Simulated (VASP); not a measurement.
A run of VASP 6.6.1 is set up as follows.

INCAR

```
PREC = Accurate ; ENCUT = 520
EDIFF = 1E-7 ; ISMEAR = -1
SIGMA = 0.1 ; LREAL = F
LASPH = T ; NELM = 80
ALGO = Normal ; ISIF = 2
LWAVE = F ; LCHARG = F
GGA = RE ; NBANDS = 28
```

KPOINTS

```
Automatic mesh
0
Gamma
  9 9 14
```

The input POSCAR:

```
Mo
1.0
    4.6841459075      0.0000000000      0.0000000000
   -2.3420729537      4.0565893509      0.0000000000
    0.0000000000      0.0000000000      2.5716551244
Mo
3
Direct
    0.0000000000      1.0000000000      0.0000000000
    0.3333333333      0.6666666667      0.5000000000
    0.6666666667      0.3333333333      0.5000000000
```

Potentials or basis: VASP PAW PBE potentials, release 64 (Mo_sv).

The run is started by

```bash
$ cat potpaw_PBE.64/Mo_sv/POTCAR > POTCAR
$ mpirun -np 1 vasp_std > vasp.out
```

Problem. Predict the pressure.

Solution. 0.5 GPa.

Problem. Predict the band gap on the k mesh.

Solution. Zero (bands 21 and 22 overlap by 1.33 eV).

Stress tensor (GPa, compression positive):
```
 0.89  0.00  0.00
 0.00  0.89  0.00
 0.00  0.00 -0.21
```

Caveat: the PAW data sets were made with another functional, which shifts forces and pressure a little.

The revPBE single point behind this (3 atoms in its input) needed 2.1 min on one MPI rank of Intel Xeon Platinum 8259CL (Skylake/Cascade Lake). The host was shared with other jobs.
